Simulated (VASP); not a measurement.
# Ru (P6_3/mmc) in VASP: single point with PBE+D3(BJ)

Aim: the single point of Ru with PBE+D3(BJ).

All numbers are computed with VASP 6.6.1; they aren't measurements. Logs are shortened: lines on timing, memory, paths and dates and some standing lists are left out, and cuts for length are marked.

## Step 1: The cell of the first run

Symmetry: P6_3/mmc, No. 194, hexagonal system. Conventional cell: a = 2.698 Å, b = 2.698 Å, c = 4.266 Å, α = 90.00°, β = 90.00°, γ = 120.00°. Ru (site symmetry -6m2) has 12 Ru at 2.64 to 2.70 Å within 3.5 Å.

## Step 2: Single point, PBE+D3(BJ)

File INCAR:

```
PREC = Accurate
ENCUT = 500
EDIFF = 1E-6
ISMEAR = 0
SIGMA = 0.1
LREAL = F
LASPH = T
NELM = 120
ALGO = Normal
ISIF = 2
LWAVE = F
LCHARG = F
GGA = PE
IVDW = 12
NBANDS = 21
GGA_COMPAT = F
```

File KPOINTS:

```
Automatic mesh
0
Gamma
  18 18 10
```

File POSCAR:

```
Ru
1.0
    2.6975000346      0.0000000000      0.0000000000
   -1.3487500173      2.3361035567      0.0000000000
    0.0000000000      0.0000000000      4.2658172315
Ru
2
Direct
    0.3333333333      0.6666666667      0.2500000000
    0.6666666667      0.3333333333      0.7500000000
```

Potentials or basis: VASP PAW PBE potentials, release 64 (Ru_pv).

Run with:

```bash
cat potpaw_PBE.64/Ru_pv/POTCAR > POTCAR
mpirun -np 1 vasp_std > vasp.out
```

OUTCAR:

```text
PREC = Accurate
   ENCUT = 500
   EDIFF = 1E-6
   ISMEAR = 0
   LREAL = F
   LASPH = T
   NELM = 120
   ISIF = 2
   GGA = PE
   IVDW = 12
 IVDW          = 12

 ion  position               nearest neighbor table
   1  0.333  0.667  0.250-   2 2.64   2 2.64   2 2.64   2 2.64   2 2.64   2 2.64
   2  0.667  0.333  0.750-   1 2.64   1 2.64   1 2.64   1 2.64   1 2.64   1 2.64

  LATTYP: Found a hexagonal cell.
 ALAT       =     2.6975000346
 C/A-ratio  =     1.5813965438

  Lattice vectors:

 A1 = (   2.6975000346,   0.0000000000,   0.0000000000)
 A2 = (  -1.3487500173,   2.3361035567,   0.0000000000)
 A3 = (   0.0000000000,   0.0000000000,   4.2658172315)

Analysis of symmetry for initial positions (statically):
=====================================================================
 Subroutine PRICEL returns:
 Original cell was already a primitive cell.

 Routine SETGRP: Setting up the symmetry group for a
 hexagonal supercell.

 Subroutine GETGRP returns: Found 24 space group operations
 (whereof 12 operations were pure point group operations)
 out of a pool of 24 trial point group operations.

The static configuration has the point symmetry D_3d.
 The point group associated with its full space group is D_6h.

Analysis of symmetry for dynamics (positions and initial velocities):
=====================================================================
 Subroutine PRICEL returns:
 Original cell was already a primitive cell.

 Routine SETGRP: Setting up the symmetry group for a
 hexagonal supercell.

 Subroutine GETGRP returns: Found 24 space group operations
 (whereof 12 operations were pure point group operations)
 out of a pool of 24 trial point group operations.

The dynamic configuration has the point symmetry D_3d.
 The point group associated with its full space group is D_6h.

 Subroutine INISYM returns: Found 24 space group operations
 (whereof 12 operations are pure point group operations),
 and found     1 'primitive' translations

----------------------------------------------------------------------------------------

                                     Primitive cell

  volume of cell :      26.8816

  direct lattice vectors                    reciprocal lattice vectors
     2.697500035  0.000000000  0.000000000     0.370713619  0.214031608  0.000000000
    -1.348750017  2.336103557  0.000000000     0.000000000  0.428063215  0.000000000
     0.000000000  0.000000000  4.265817231     0.000000000  0.000000000  0.234421670

  length of vectors
     2.697500035  2.697500035  4.265817231     0.428063215  0.428063215  0.234421670

  position of ions in fractional coordinates (direct lattice)
     0.333333333  0.666666667  0.250000000
     0.666666667  0.333333333  0.750000000

  ion indices of the primitive-cell ions
   primitive index   ion index
                 1           1
                 2           2

----------------------------------------------------------------------------------------

 KPOINTS: Automatic mesh

Automatic generation of k-mesh.
 Grid dimensions read from file:
 generate k-points for:   18   18   10

 Generating k-lattice:

  Cartesian coordinates                     Fractional coordinates (reciprocal lattice)
     0.020595201  0.011890645  0.000000000     0.055555556  0.000000000  0.000000000
     0.000000000  0.023781290  0.000000000     0.000000000  0.055555556  0.000000000
     0.000000000  0.000000000  0.023442167     0.000000000  0.000000000  0.100000000

  Length of vectors
     0.023781290  0.023781290  0.023442167

  Shift w.r.t. Gamma in fractional coordinates (k-lattice)
     0.000000000  0.000000000  0.000000000

 Subroutine IBZKPT returns following result:
 ===========================================

 Found    222 irreducible k-points:

 Following reciprocal coordinates:
            Coordinates               Weight
  0.000000  0.000000  0.000000      1.000000
  0.055556  0.000000  0.000000      6.000000
  0.111111  0.000000  0.000000      6.000000
  0.166667  0.000000  0.000000      6.000000
  0.222222 -0.000000  0.000000      6.000000
  0.277778 -0.000000  0.000000      6.000000
[... 16 lines left out ...]
  0.333333  0.111111  0.000000     12.000000
  0.388889  0.111111  0.000000     12.000000
 [... further k-points ...]
   k-points           NKPTS =    222   k-points in BZ     NKDIM =    222   number of bands    NBANDS=     21
   number of dos      NEDOS =    301   number of ions     NIONS =      2
   total plane-waves  NPLWV =  12800
   dimension x,y,z NGX =    20 NGY =   20 NGZ =   32
   dimension x,y,z NGXF=    40 NGYF=   40 NGZF=   64
   ions per type =               2
   NGX,Y,Z   is equivalent  to a cutoff of  12.33, 12.33, 12.47 a.u.
   NGXF,Y,Z  is equivalent  to a cutoff of  24.65, 24.65, 24.94 a.u.
 SYSTEM =  unknown system
   PREC   = accura    normal or accurate (medium, high low for compatibility)
   ISTART =      0    job   : 0-new  1-cont  2-samecut
   ICHARG =      2    charge: 1-file 2-atom 10-const
   ISPIN  =      1    spin polarized calculation?
   LNONCOLLINEAR =      F non collinear calculations
   LSORBIT =      F    spin-orbit coupling
   LASPH  =      T    aspherical Exc in radial PAW
   ENCUT  =  500.0 eV  36.75 Ry    6.06 a.u.   4.92  4.92  7.78*2*pi/ulx,y,z
   NELM   =    120;   NELMIN=  2; NELMDL= -5     # of ELM steps
   EDIFF  = 0.1E-05   stopping-criterion for ELM
   LREAL  =      F    real-space projection
   EDIFFG = 0.1E-04   stopping-criterion for IOM
   NSW    =      0    number of steps for IOM
   IBRION =     -1    ionic relax: 0-MD 1-quasi-New 2-CG
   NFREE  =      0    steps in history (QN), initial steepest desc. (CG)
   ISIF   =      2    stress and relaxation
   ISYM   =      2    0-nonsym 1-usesym 2-fastsym
   POTIM  = 0.5000    time-step for ionic-motion
   TEBEG  =    0.0;   TEEND  =   0.0 temperature during run
   PSTRESS=    0.0 pullay stress
   NELECT =      28.0000    total number of electrons
   NUPDOWN=      -1.0000    fix difference up-down
   EMIN   =  10.00;   EMAX   =-10.00  energy-range for DOS
   EFERMI =   0.00;   METHOD = LEGACY
   ISMEAR =     0;   SIGMA  =   0.10  broadening in eV -4-tet -1-fermi 0-gaus
   EFERMI_NEDOS =   21; number of points for ismear=-14 and -15
   IALGO  =     38    algorithm
   IMIX   =      4    mixing-type and parameters
     AMIX     =   0.40;   BMIX     =  1.00
     AMIX_MAG =   1.60;   BMIX_MAG =  1.00
  volume/ion in A,a.u.               =      13.44        90.70
  Fermi-wavevector in a.u.,A,eV,Ry     =   1.659494  3.135988 37.469342  2.753919
  Thomas-Fermi vector in A             =   2.746893
   LORBIT       =      0    0 simple, 1 ext, 2 COOP (PROOUT), +10 PAW based schemes
   GGA     = PE    functional components
   LHFCALC =     F    Hartree Fock is set to
   AEXX    =    0.0000 exact exchange contribution
   IVDW    =    12    specifies the selected vdW correction
   LEPSILON=     F    determine dielectric tensor
   LRPA    =     F    only Hartree local field effects (RPA)
 non-spin polarized calculation
 Gauss-broadening in eV      SIGMA  =   0.10
  energy-cutoff  :      500.00
  volume of cell :       26.88
 maximum number of plane-waves:       699
 NGX is ok and might be reduce to    20

 number of electron      28.0000003 magnetization

 Free energy of the ion-electron system (eV)
  ---------------------------------------------------
  ext. energy  EPLUGINS =         0.00000000
  ---------------------------------------------------
  free energy    TOTEN  =       -18.45612338 eV

  energy without entropy =      -18.44713856  energy(sigma->0) =      -18.45163097

 E-fermi :  13.0191     XC(G=0): -14.1821

 val. band max:       13.0176471935   @ k =   0.1667   0.1111   0.3000
 cond. band min:      13.0294579234   @ k =   0.0000   0.0000   0.2000
 fundamental gap:      0.0118107300
 Fermi energy:        13.0190536080

 k-point     1 :       0.0000    0.0000    0.0000
  band No.  band energies     occupation
      1     -30.6623      2.00000
      2     -29.6967      2.00000
      3     -29.6967      2.00000
      4     -29.5206      2.00000
      5     -29.5206      2.00000
      6     -29.4787      2.00000
[... 13 lines left out ...]
     20      23.4371      0.00000
     21      23.5241      0.00000

 k-point     2 :       0.0556    0.0000    0.0000
  band No.  band energies     occupation
      1     -30.6514      2.00000
      2     -29.7200      2.00000
      3     -29.7046      2.00000
      4     -29.5449      2.00000
      5     -29.5237      2.00000
      6     -29.4837      2.00000
[... 13 lines left out ...]
     20      23.4370      0.00000
     21      23.5131      0.00000

 k-point     3 :       0.1111    0.0000    0.0000
  band No.  band energies     occupation
      1     -30.6193      2.00000
      2     -29.7870      2.00000
      3     -29.7270      2.00000
      4     -29.6144      2.00000
      5     -29.5331      2.00000
      6     -29.4989      2.00000
[... 13 lines left out ...]
     20      23.4371      0.00000
     21      23.4855      0.00000

 k-point     4 :       0.1667    0.0000    0.0000
  band No.  band energies     occupation
      1     -30.5680      2.00000
      2     -29.8898      2.00000
      3     -29.7603      2.00000
      4     -29.7189      2.00000
      5     -29.5482      2.00000
      6     -29.5243      2.00000
[... 13 lines left out ...]
     20      23.4370      0.00000
     21      23.4616      0.00000

 k-point     5 :       0.2222   -0.0000    0.0000
  band No.  band energies     occupation
      1     -30.5006      2.00000
      2     -30.0159      2.00000
      3     -29.8440      2.00000
      4     -29.8001      2.00000
      5     -29.5677      2.00000
      6     -29.5598      2.00000
[... 13 lines left out ...]
     20      23.4370      0.00000
     21      23.4501      0.00000
[... 382 lines left out ...]
     20      23.4369      0.00000
     21      23.4463      0.00000

 k-point    22 :       0.2778    0.1111    0.0000
  band No.  band energies     occupation
      1     -30.3127      2.00000
      2     -30.2618      2.00000
      3     -30.1232      2.00000
      4     -29.8936      2.00000
      5     -29.6730      2.00000
      6     -29.6628      2.00000
[... 13 lines left out ...]
     20      23.4365      0.00000
     21      23.4402      0.00000

 k-point    23 :       0.3333    0.1111    0.0000
  band No.  band energies     occupation
      1     -30.3576      2.00000
      2     -30.2316      2.00000
      3     -30.1879      2.00000
      4     -29.9422      2.00000
      5     -29.7293      2.00000
      6     -29.6846      2.00000
[... 13 lines left out ...]
     20      23.4368      0.00000
     21      23.9510      0.00000

 k-point    24 :       0.3889    0.1111    0.0000
  band No.  band energies     occupation
      1     -30.4199      2.00000
      2     -30.2301      2.00000
      3     -30.1659      2.00000
      4     -29.9733      2.00000
      5     -29.7788      2.00000
      6     -29.6988      2.00000
[... 13 lines left out ...]
     20      23.4363      0.00000
     21      24.2929      0.00000

 [... further k-points ...]

------------------------ aborting loop because EDIFF is reached ----------------------------------------

 Edisp (eV)   -1.26134

 E8    (eV) :    -0.5755

  FORCE on cell =-STRESS in cart. coord.  units (eV):
  Direction    XX          YY          ZZ          XY          YZ          ZX
  --------------------------------------------------------------------------------------
  -------------------------------------------------------------------------------------
  Total      -0.00208    -0.00208    -0.00174     0.00000     0.00000     0.00000
  in kB      -0.12376    -0.12376    -0.10392     0.00000     0.00000     0.00000
  external pressure =       -0.12 kB  Pullay stress =        0.00 kB

 VOLUME and BASIS-vectors are now :
 -----------------------------------------------------------------------------
  energy-cutoff  :      500.00
  volume of cell :       26.88
      direct lattice vectors                 reciprocal lattice vectors
     2.697500035  0.000000000  0.000000000     0.370713619  0.214031608  0.000000000
    -1.348750017  2.336103557  0.000000000     0.000000000  0.428063215  0.000000000
     0.000000000  0.000000000  4.265817231     0.000000000  0.000000000  0.234421670

 POSITION                                       TOTAL-FORCE (eV/Angst)
 -----------------------------------------------------------------------------------
     -0.00000      1.55740      1.06645        -0.000000      0.000000      0.000000
      1.34875      0.77870      3.19936         0.000000      0.000000      0.000000
 -----------------------------------------------------------------------------------
    total drift:                               -0.000000      0.000000     -0.000000

  FREE ENERGIE OF THE ION-ELECTRON SYSTEM (eV)
  ---------------------------------------------------
  free  energy   TOTEN  =       -19.7174644149 eV

  energy  without entropy=      -19.7084795988  energy(sigma->0) =      -19.71297201
```

Run time: 75 s. Hardware: 1 thread of Intel Xeon (Emerald Rapids), shared host; peak memory 0.22 GiB.

Results:

* Free energy: -19.7175 eV
* Pressure: 0.0 GPa
* Band gap on the k mesh: zero (bands 14 and 15 overlap by 3.18 eV)
* Dispersion energy per atom: -0.631 eV

Levels at points of the mesh, in eV from the Fermi level:
| k point | band 12 | band 13 | band 14 | band 15 | band 16 | band 17 |
| --- | --- | --- | --- | --- | --- | --- |
| (0.00, 0.00, 0.00) | -1.93 | -1.93 | -1.41 | -1.41 | 1.21 | 1.21 |
| (0.50, 0.00, 0.00) | -1.80 | -1.53 | 1.46 | 1.88 | 1.96 | 4.13 |
| (0.00, 0.00, 0.50) | -2.80 | -2.73 | -2.73 | 0.56 | 0.56 | 0.56 |
| (0.50, 0.00, 0.50) | -1.07 | 0.46 | 0.46 | 1.71 | 1.71 | 3.44 |
